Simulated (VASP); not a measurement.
# YHg2S4 (a cell with a defect) in VASP: density of states with PBE

Aim: the density of states of YHg2S4 (a cell with a defect) with PBE.

Program: VASP 6.6.1. These are calculated values, not measurements. Logs are shortened: lines on timing, memory, paths and dates and some standing lists are left out, and cuts for length are marked.

**1. The cell of the first run**

The cell holds a defect, 7 atoms: a = 6.962 Å, b = 3.913 Å, c = 7.604 Å, α = 75.23°, β = 64.01°, γ = 90.46°.

**2. Density of states, PBE**

The input, POSCAR:

```
YHg2S4
1.0
    6.0424570000      3.4570640000     -0.0706570000
   -1.9702180000      3.3809680000      0.0026380000
    1.9762590000      3.3894310000      6.5132240000
S Hg Y
4 2 1
Direct
    0.2761140000      0.6074970000      0.7798870000
    0.7764620000      0.1082790000      0.7679700000
    0.2029180000      0.8610670000      0.2643460000
    0.7120450000      0.3775760000      0.2611730000
    0.4623540000      0.7999420000      0.4061240000
    0.9644800000      0.2909770000      0.4124820000
    0.5001820000      0.5017140000      0.0042220000
```

The input, INCAR.step1:

```
SYSTEM = YHg2S4
PREC = Accurate ; ENCUT = 520
EDIFF = 1E-6 ; ISMEAR = 0
SIGMA = 0.028 ; LREAL = .FALSE.
LASPH = .TRUE. ; NELM = 100
ALGO = Normal ; ISIF = 2
LWAVE = .FALSE. ; LCHARG = .TRUE.
LMAXMIX = 4 ; GGA = PE
NELECT = 58.0 ; NBANDS = 38
```

The input, KPOINTS.step1:

```
Automatic mesh
0
Gamma
  3 5 3
  0.5 0.5 0
```

The input, INCAR.step2:

```
SYSTEM = YHg2S4
PREC = Accurate ; ENCUT = 520
EDIFF = 1E-6 ; ISMEAR = -5
SIGMA = 0.028 ; LREAL = .FALSE.
LASPH = .TRUE. ; NELM = 100
ALGO = Normal ; ISIF = 2
LWAVE = .FALSE. ; LCHARG = .FALSE.
LMAXMIX = 4 ; GGA = PE
LORBIT = 11 ; NEDOS = 2001
ICHARG = 11 ; NELECT = 58.0
```

The input, KPOINTS.step2:

```
regular mesh
0
G
  5 8 5
  0 0 0
```

Potentials or basis: VASP PAW PBE potentials, release 64 (S, Hg, Y_sv).

On the command line:

```bash
> cat potpaw_PBE.64/S/POTCAR potpaw_PBE.64/Hg/POTCAR potpaw_PBE.64/Y_sv/POTCAR > POTCAR
> cp INCAR.step1 INCAR
> cp KPOINTS.step1 KPOINTS
> mpirun -np 1 vasp_std > vasp.out
> cp INCAR.step2 INCAR
> cp KPOINTS.step2 KPOINTS
> mpirun -np 1 vasp_std > vasp.out
```

OUTCAR:

```text
SYSTEM = YHg2S4
   PREC = Accurate
   ENCUT = 520
   EDIFF = 1E-6
   ISMEAR = -5
   LREAL = .FALSE.
   LASPH = .TRUE.
   NELM = 100
   ISIF = 2
   GGA = PE
   LORBIT = 11
   ICHARG = 11
   NELECT = 58.0

 ion  position               nearest neighbor table
   1  0.276  0.607  0.780-   5 2.45   7 2.74
   2  0.776  0.108  0.768-   6 2.33   7 2.70   7 2.78
   3  0.203  0.861  0.264-   6 2.45   5 2.46   6 2.50   7 2.84   7 2.88
   4  0.712  0.378  0.261-   6 2.47   5 2.50   5 2.52   7 2.88
   5  0.462  0.800  0.406-   1 2.45   3 2.46   4 2.50   4 2.52   7 3.45   7 3.46
   6  0.964  0.291  0.412-   2 2.33   3 2.45   4 2.47   3 2.50   7 3.57
   7  0.500  0.502  0.004-   2 2.70   1 2.74   2 2.78   3 2.84   3 2.88   4 2.88   5 3.45   5 3.46
                             6 3.57

  LATTYP: Found a triclinic cell.
 ALAT       =    12.3424823531
 B/A-ratio  =     0.3170469077
 C/A-ratio  =     1.0609817045
 COS(alpha) =     0.0013732117
 COS(beta)  =     0.5373121854
 COS(gamma) =     0.7955914023

  Lattice vectors:

 A1 = (   8.0066340000,  -6.6943030000,  -6.5891570000)
 A2 = (   1.9702180000,  -3.3809680000,  -0.0026380000)
 A3 = (   0.1197210000,   0.0591700000, -13.0944670000)

Analysis of symmetry for initial positions (statically):
=====================================================================
 Subroutine PRICEL returns:
 Original cell was already a primitive cell.

 Routine SETGRP: Setting up the symmetry group for a
 triclinic supercell.

 Subroutine GETGRP returns: Found  1 space group operations
 (whereof  1 operations were pure point group operations)
 out of a pool of  2 trial point group operations.

The static configuration has the point symmetry C_1 .

Analysis of symmetry for dynamics (positions and initial velocities):
=====================================================================
 Subroutine PRICEL returns:
 Original cell was already a primitive cell.

 Routine SETGRP: Setting up the symmetry group for a
 triclinic supercell.

 Subroutine GETGRP returns: Found  1 space group operations
 (whereof  1 operations were pure point group operations)
 out of a pool of  2 trial point group operations.

The dynamic configuration has the point symmetry C_1 .

 Subroutine INISYM returns: Found  1 space group operations
 (whereof  1 operations are pure point group operations),
 and found     1 'primitive' translations

----------------------------------------------------------------------------------------

                                     Primitive cell

  volume of cell :     178.3316

  direct lattice vectors                    reciprocal lattice vectors
     6.042457000  3.457064000 -0.070657000     0.123433333  0.071987726 -0.074914307
    -1.970218000  3.380968000  0.002638000    -0.127605665  0.221472347 -0.076534047
     1.976259000  3.389431000  6.513224000     0.001390717  0.000691239  0.152752105

  length of vectors
     6.961865447  3.913145863  7.603678650     0.161338692  0.266815792  0.152760000

  position of ions in fractional coordinates (direct lattice)
     0.276114000  0.607497000  0.779887000
     0.776462000  0.108279000  0.767970000
     0.202918000  0.861067000  0.264346000
     0.712045000  0.377576000  0.261173000
     0.462354000  0.799942000  0.406124000
     0.964480000  0.290977000  0.412482000
     0.500182000  0.501714000  0.004222000

  ion indices of the primitive-cell ions
   primitive index   ion index
                 1           1
                 2           2
                 3           3
                 4           4
                 5           5
                 6           6
                 7           7

----------------------------------------------------------------------------------------

 KPOINTS: regular mesh

Automatic generation of k-mesh.
 Grid dimensions read from file:
 generate k-points for:    5    8    5

 Generating k-lattice:

  Cartesian coordinates                     Fractional coordinates (reciprocal lattice)
     0.024686667  0.014397545 -0.014982861     0.200000000 -0.000000000  0.000000000
    -0.015950708  0.027684043 -0.009566756     0.000000000  0.125000000  0.000000000
     0.000278143  0.000138248  0.030550421    -0.000000000  0.000000000  0.200000000

  Length of vectors
     0.032267738  0.033351974  0.030552000

  Shift w.r.t. Gamma in fractional coordinates (k-lattice)
     0.000000000  0.000000000  0.000000000

 TETIRR: Found    598 inequivalent tetrahedra from     1200

 Subroutine IBZKPT returns following result:
 ===========================================

 Found    101 irreducible k-points:

 Following reciprocal coordinates:
            Coordinates               Weight
  0.000000  0.000000  0.000000      1.000000
  0.200000 -0.000000 -0.000000      2.000000
  0.400000 -0.000000  0.000000      2.000000
 -0.000000  0.125000  0.000000      2.000000
  0.200000  0.125000 -0.000000      2.000000
  0.400000  0.125000  0.000000      2.000000
[... 16 lines left out ...]
  0.200000 -0.000000  0.200000      2.000000
  0.400000 -0.000000  0.200000      2.000000
 [... further k-points ...]
   k-points           NKPTS =    101   k-points in BZ     NKDIM =    101   number of bands    NBANDS=     34
   number of dos      NEDOS =   2001   number of ions     NIONS =      7
   total plane-waves  NPLWV =  97200
   dimension x,y,z NGX =    54 NGY =   30 NGZ =   60
   dimension x,y,z NGXF=   108 NGYF=   60 NGZF=  120
   ions per type =               4   2   1
   NGX,Y,Z   is equivalent  to a cutoff of  12.89, 12.75, 13.12 a.u.
   NGXF,Y,Z  is equivalent  to a cutoff of  25.79, 25.49, 26.24 a.u.
 SYSTEM =  YHg2S4
   PREC   = accura    normal or accurate (medium, high low for compatibility)
   ISTART =      0    job   : 0-new  1-cont  2-samecut
   ICHARG =     11    charge: 1-file 2-atom 10-const
   ISPIN  =      1    spin polarized calculation?
   LNONCOLLINEAR =      F non collinear calculations
   LSORBIT =      F    spin-orbit coupling
   LASPH  =      T    aspherical Exc in radial PAW
   ENCUT  =  520.0 eV  38.22 Ry    6.18 a.u.  12.94  7.28 14.14*2*pi/ulx,y,z
   NELM   =    100;   NELMIN=  2; NELMDL=  0     # of ELM steps
   EDIFF  = 0.1E-05   stopping-criterion for ELM
   LREAL  =      F    real-space projection
   EDIFFG = 0.1E-04   stopping-criterion for IOM
   NSW    =      0    number of steps for IOM
   IBRION =     -1    ionic relax: 0-MD 1-quasi-New 2-CG
   NFREE  =      0    steps in history (QN), initial steepest desc. (CG)
   ISIF   =      2    stress and relaxation
   ISYM   =      2    0-nonsym 1-usesym 2-fastsym
   POTIM  = 0.5000    time-step for ionic-motion
   TEBEG  =    0.0;   TEEND  =   0.0 temperature during run
   PSTRESS=    0.0 pullay stress
   NELECT =      58.0000    total number of electrons
   NUPDOWN=      -1.0000    fix difference up-down
   EMIN   =  10.00;   EMAX   =-10.00  energy-range for DOS
   EFERMI =   0.00;   METHOD = LEGACY
   ISMEAR =    -5;   SIGMA  =   0.03  broadening in eV -4-tet -1-fermi 0-gaus
   EFERMI_NEDOS =   21; number of points for ismear=-14 and -15
   IALGO  =     38    algorithm
   IMIX   =      4    mixing-type and parameters
     AMIX     =   0.40;   BMIX     =  1.00
     AMIX_MAG =   1.60;   BMIX_MAG =  1.00
  volume/ion in A,a.u.               =      25.48       171.92
  Fermi-wavevector in a.u.,A,eV,Ry     =   1.125835  2.127520 17.245445  1.267504
  Thomas-Fermi vector in A             =   2.262514
   LORBIT       =     11    0 simple, 1 ext, 2 COOP (PROOUT), +10 PAW based schemes
   GGA     = PE    functional components
   LHFCALC =     F    Hartree Fock is set to
   AEXX    =    0.0000 exact exchange contribution
   IVDW    =     0    specifies the selected vdW correction
   LEPSILON=     F    determine dielectric tensor
   LRPA    =     F    only Hartree local field effects (RPA)
 non-spin polarized calculation
 Fermi weights with tetrahedron method with Bloechl corrections
  energy-cutoff  :      520.00
  volume of cell :      178.33
 maximum number of plane-waves:      4822
 NGX is ok and might be reduce to    54

 number of electron      58.0000002 magnetization

 Free energy of the ion-electron system (eV)
  ---------------------------------------------------
  ext. energy  EPLUGINS =         0.00000000
  ---------------------------------------------------
  free energy    TOTEN  =       -28.02282763 eV

  energy without entropy =      -28.02282763  energy(sigma->0) =      -28.02282763

 E-fermi :   1.5632     XC(G=0):  -9.0157

 val. band max:        1.6154290933   @ k =  -0.2000   0.2500   0.2000
 cond. band min:       1.5629368185   @ k =  -0.2000  -0.2500   0.4000
 fundamental gap:     -0.0524922748
 Fermi energy:         1.5632155717

 k-point     1 :       0.0000    0.0000    0.0000
  band No.  band energies     occupation
      1     -40.2780      2.00000
      2     -20.2985      2.00000
      3     -20.2427      2.00000
      4     -20.2127      2.00000
      5     -11.3737      2.00000
      6     -10.6600      2.00000
[... 26 lines left out ...]
     33       5.0023      0.00000
     34       5.7685      0.00000

 k-point     2 :       0.2000   -0.0000   -0.0000
  band No.  band energies     occupation
      1     -40.2780      2.00000
      2     -20.2986      2.00000
      3     -20.2428      2.00000
      4     -20.2127      2.00000
      5     -11.3305      2.00000
      6     -10.6914      2.00000
[... 26 lines left out ...]
     33       5.2353      0.00000
     34       5.8132      0.00000

 k-point     3 :       0.4000   -0.0000    0.0000
  band No.  band energies     occupation
      1     -40.2780      2.00000
      2     -20.2988      2.00000
      3     -20.2429      2.00000
      4     -20.2127      2.00000
      5     -11.2459      2.00000
      6     -10.7577      2.00000
[... 26 lines left out ...]
     33       5.5013      0.00000
     34       5.9014      0.00000

 k-point     4 :      -0.0000    0.1250    0.0000
  band No.  band energies     occupation
      1     -40.2769      2.00000
      2     -20.2934      2.00000
      3     -20.2423      2.00000
      4     -20.2352      2.00000
      5     -11.3136      2.00000
      6     -10.6382      2.00000
[... 26 lines left out ...]
     33       5.2647      0.00000
     34       5.6628      0.00000

 k-point     5 :       0.2000    0.1250   -0.0000
  band No.  band energies     occupation
      1     -40.2769      2.00000
      2     -20.2936      2.00000
      3     -20.2424      2.00000
      4     -20.2352      2.00000
      5     -11.2692      2.00000
      6     -10.6675      2.00000
[... 621 lines left out ...]
 k-point    22 :       0.0000   -0.0000    0.2000
  band No.  band energies     occupation
      1     -40.2780      2.00000
      2     -20.2987      2.00000
      3     -20.2428      2.00000
      4     -20.2127      2.00000
      5     -11.3508      2.00000
      6     -10.6556      2.00000
[... 26 lines left out ...]
     33       5.2945      0.00000
     34       5.7663      0.00000

 k-point    23 :       0.2000   -0.0000    0.2000
  band No.  band energies     occupation
      1     -40.2780      2.00000
      2     -20.2986      2.00000
      3     -20.2428      2.00000
      4     -20.2127      2.00000
      5     -11.3383      2.00000
      6     -10.6874      2.00000
[... 26 lines left out ...]
     33       5.0232      0.00000
     34       5.8270      0.00000

 k-point    24 :       0.4000   -0.0000    0.2000
  band No.  band energies     occupation
      1     -40.2780      2.00000
      2     -20.2987      2.00000
      3     -20.2430      2.00000
      4     -20.2127      2.00000
      5     -11.2690      2.00000
      6     -10.7470      2.00000
[... 26 lines left out ...]
     33       5.1327      0.00000
     34       5.9287      0.00000

 [... further k-points ...]

------------------------ aborting loop because EDIFF is reached ----------------------------------------

  FORCE on cell =-STRESS in cart. coord.  units (eV):
  Direction    XX          YY          ZZ          XY          YZ          ZX
  --------------------------------------------------------------------------------------
  -------------------------------------------------------------------------------------
  Total       -4.5733270     -3.1185285     -2.8656024     -0.5831061     -0.0964138      0.5325921
  in kB      -41.0879610    -28.0176727    -25.7453182     -5.2387768     -0.8662064      4.7849461
  external PRESSURE =     -31.6169840 kB  Pullay stress =       0.0000000 kB

 VOLUME and BASIS-vectors are now :
 -----------------------------------------------------------------------------
  energy-cutoff  :      520.00
  volume of cell :      178.33
      direct lattice vectors                 reciprocal lattice vectors
     6.042457000  3.457064000 -0.070657000     0.123433333  0.071987726 -0.074914307
    -1.970218000  3.380968000  0.002638000    -0.127605665  0.221472347 -0.076534047
     1.976259000  3.389431000  6.513224000     0.001390717  0.000691239  0.152752105

 POSITION                                       TOTAL-FORCE (eV/Angst)
 -----------------------------------------------------------------------------------
      2.01276      5.65184      5.06167         0.107695      0.083302      0.169570
      5.99611      5.65335      4.94738        -0.343193     -0.063747      1.726211
      0.05205      4.50872      1.70968         0.154354      0.328916     -1.374778
      4.07474      4.62339      1.65176        -0.564736     -0.425011     -0.836753
      2.02030      5.67949      2.61462         0.620135      0.430413      1.080929
      6.06971      5.71613      2.61921        -0.267770     -0.309981      0.044846
      2.04219      3.43975     -0.00652         0.293515     -0.043893     -0.810025
 -----------------------------------------------------------------------------------
    total drift:                               -0.001910     -0.004397     -0.009051

  FREE ENERGIE OF THE ION-ELECTRON SYSTEM (eV)
  ---------------------------------------------------
  free  energy   TOTEN  =       -28.0228276280 eV

  energy  without entropy=      -28.0228276280  energy(sigma->0) =      -28.02282763

 total charge

# of ion       s       p       d       f       tot
--------------------------------------------------
    1        1.372   2.192   0.000   0.000   3.563
    2        1.339   2.322   0.000   0.000   3.661
    3        1.332   2.358   0.000   0.000   3.691
    4        1.351   2.265   0.000   0.000   3.616
    5        0.695   0.499   9.324   0.000  10.518
    6        0.684   0.494   9.370   0.000  10.548
    7        2.166   6.294   0.806   0.052   9.317
--------------------------------------------------
tot          8.938  16.424  19.499   0.052  44.913
```

It took 9.4 min on 1 thread of AMD EPYC 7R13 (Zen 3), shared host; peak memory 0.68 GiB.

Results:

* Valence electrons inside the program's atomic spheres: S 3.56, 3.66, 3.69, 3.62; Hg 10.52, 10.55; Y 9.32

Caveat: the cell carries a net charge on a neutralising background, which shifts energy and pressure; the cell is charged against a uniform background, so pressure and absolute levels hang on convention; spin-orbit coupling is left out, which moves the levels of the heavy elements; tetrahedron occupations give inexact forces and stress in metals.
